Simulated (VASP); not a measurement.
A run of VASP 6.6.1 is set up as follows.

The input INCAR:

```
SYSTEM = SnO2
PREC = Accurate
ENCUT = 520
EDIFF = 1E-6
ISMEAR = 0
SIGMA = 0.05
LREAL = .False.
LASPH = .True.
NELM = 80
ALGO = Normal
ISIF = 2
LWAVE = .False.
LCHARG = .False.
NBANDS = 64
```

KPOINTS

```
regular mesh
0
Gamma
  6 6 6
  0 0 0
```

The input POSCAR:

```
SnO2
1.0
    3.3287624585      1.9218619015      4.2442097878
   -3.3287624585      1.9218619015      4.2442097878
    0.0000000000     -3.8437238030      4.2442097878
Sn O
4 8
Direct
    0.8645353782      0.8645353782      0.8645353782
    0.3648691645      0.3648691645      0.8648751974
    0.3648691645      0.8648751974      0.3648691645
    0.8648751974      0.3648691645      0.3648691645
    0.1199116729      0.6196051221      0.6196051221
    0.6196051221      0.1199116729      0.6196051221
    0.6196051221      0.6196051221      0.1199116729
    0.6099370359      0.6099370359      0.6099370359
    0.1198492242      0.1198492242      0.1198492242
    0.1096932183      0.1096932183      0.6100024814
    0.1096932183      0.6100024814      0.1096932183
    0.6100024814      0.1096932183      0.1096932183
```

Potentials or basis: VASP PAW LDA potentials, release 64 (Sn_d, O).

Launch:

```sh
$ cat potpaw_LDA.64/Sn_d/POTCAR potpaw_LDA.64/O/POTCAR > POTCAR
$ mpirun -np 1 vasp_std > vasp.out
```

(1) What does it give for the largest force?

(2) Predict the band gap on the k mesh.

## Answers

(1) 0.920 eV/Å.

(2) 0.75 eV.

Caveat: semilocal functionals underestimate gaps, and a narrow one can read as zero; spin-orbit coupling is left out, which moves the levels of the heavy elements.

Cost: the LDA single point behind this (12 atoms in its input) took 11 min of wall time on one MPI rank of AMD EPYC 7R13. The host was shared with other jobs, which can slow a run.
